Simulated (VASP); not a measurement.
A run of VASP 6.6.1:

Contents of POSCAR:

```
I
1.0
   -1.6174560000      1.6174560000      4.2648080000
    1.6174560000     -1.6174560000      4.2648080000
    1.6174560000      1.6174560000     -4.2648080000
I
1
Direct
    0.0000000000      0.0000000000      0.0000000000
```

The input INCAR.step1:

```
  PREC = Accurate
  ENCUT = 520
  ISMEAR = -1
  SIGMA = 0.05
  LREAL = False
  LASPH = True
  NELM = 150
  ISPIN = 2
  MAGMOM = 0.5
  NBANDS = 14
  GGA = PE
  ALGO = Normal
  EDIFF = 1E-4
  LWAVE = True
  LCHARG = False
```

INCAR.step2

```
  PREC = Accurate
  ENCUT = 520
  EDIFF = 1E-7
  ISMEAR = -1
  SIGMA = 0.05
  LREAL = False
  LASPH = True
  NELM = 150
  ALGO = Normal
  ISIF = 2
  LWAVE = False
  LCHARG = False
  ISPIN = 2
  MAGMOM = 0.5
  LORBIT = 11
  METAGGA = R2SCAN
  LMIXTAU = True
  NBANDS = 14
  ISTART = 1
```

The input KPOINTS:

```
regular mesh
0
Gamma
  11 11 11
```

Potentials or basis: VASP PAW PBE potentials, release 64 (I).

Launch:

```sh
$ cat potpaw_PBE.64/I/POTCAR > POTCAR
$ cp INCAR.step1 INCAR
$ mpirun -np 1 vasp_std > vasp.out
$ cp INCAR.step2 INCAR
$ mpirun -np 1 vasp_std > vasp.out
```

Hardware: 1 thread of Intel(R) Xeon(R) 6975P-C (Granite Rapids), with other jobs on the host.

How long does it take, and how much memory?

It took 7.2 min on 1 thread of Intel(R) Xeon(R) 6975P-C (Granite Rapids) (shared host), peak memory 0.33 GiB. Counts: k points 126.
